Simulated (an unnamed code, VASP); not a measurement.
# Bi2Se3 in VASP and in the unnamed code

```
Bi Se
1.0
     2.09366    1.20877   10.43403
    -2.09366    1.20877   10.43403
     0.00000   -2.41755   10.43403
Bi Se
2 3
Cartesian
  0.0000 -0.2000 12.3829
  0.0000 0.2000 18.9192
  0.0000 0.0000 0.0000
  0.0000 0.1529 6.9187
  0.0000 -0.1529 24.3834
```

Change from the starting cell: mode 4 (37.4 1/cm) frozen in, largest displacement +0.200 Å.

Alike in both runs: task single point; functional PBE; k mesh 6 × 6 × 6; occupations gaussian, width 0.05 eV; no spin polarisation.

|  | VASP | unnamed code |
| --- | --- | --- |
| version | VASP 6.6.1 | unnamed code |
| potentials or method | VASP PAW PBE potentials, release 64 (Bi_d, Se) | scalar-relativistic, plane waves, PAW |
| plane-wave cutoff (eV) | 520 | 420 |
| valence electrons in the cell | 48 | 78 |

|  | VASP | unnamed code | unnamed code less VASP |
| --- | --- | --- | --- |
| gap on the k mesh at the Fermi level (eV) | 0.66 | 0.66 | +0.003 |
| least direct gap on the mesh (eV) | 0.71 | 0.71 | 0.000 |
| pressure (GPa) | 0.3 | 0.3 | -0.01 |
| traceless stress, the component that is largest in VASP (GPa) | 1.47 | 1.47 | +0.001 |
| rms of the force components (eV/Å) | 0.098 | 0.098 | -0.0002 |

Atom by atom the forces differ by 0.005 eV/Å (rms over components). VASP's potentials hold 48 valence electrons a cell and the unnamed code's 78, so a difference there can come from the potentials and not from the codes.

Neither program's run includes spin-orbit coupling.

Time and hardware:

|  | VASP | unnamed code |
| --- | --- | --- |
| wall time | not given | 12 s |
| run on | 1 core | 2 threads |
| processor | virtual AMD Turin | virtual AMD Turin (Zen 5) |
| launch command | `mpirun -np 1 vasp_std > vasp.out` | `dft run input.yaml --threads 2 --pin off --max-ram 5120MiB --backend cpu --events-out ev --progress --plain --runs-dir out` |

Each time is that of a single run on a shared host, so it is rough. A run may also have computed things that aren't shown. The unnamed code was a development build.
